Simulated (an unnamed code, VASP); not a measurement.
# Two plane-wave programs on Ru

```xyz
2
Lattice="0.0000 4.1047 1.9370 1.9372 0.0000 1.9370 1.9372 4.1047 0.0000" Properties=species:S:1:pos:R:3 pbc="T T T"
Ru    1.9372    1.2250    1.9370
Ru    1.9372    6.9845    1.9370
```

Alike in both runs: functional PBE; k mesh 8 × 8 × 8; occupations gaussian, width 0.1 eV; no spin polarisation.

The unnamed code relaxed the structure, and its values are those at the end. VASP's run is a single point on that final structure, the one shown.

|  | VASP | unnamed code |
| --- | --- | --- |
| version | VASP 6.6.1 | unnamed code |
| potentials or method | VASP PAW PBE potentials, release 64 (Ru_pv) | scalar-relativistic, plane waves, PAW |
| plane-wave cutoff (eV) | 520 | 420 |
| valence electrons in the cell | 28 | 32 |

```tsv
	VASP	unnamed code	unnamed code less VASP
gap on the k mesh at the Fermi level (eV)	none	none	-
pressure (GPa)	-0.2	-0.2	+0.05
rms of the force components (eV/Å)	0.001	0.007	+0.0051
```

A gap of «none» marks a metal or a gap that the smearing closes. The functional is the same, so the differences come from potentials, cutoffs and numerics. VASP's potentials hold 28 valence electrons a cell and the unnamed code's 32, so a difference there can come from the potentials and not from the codes.
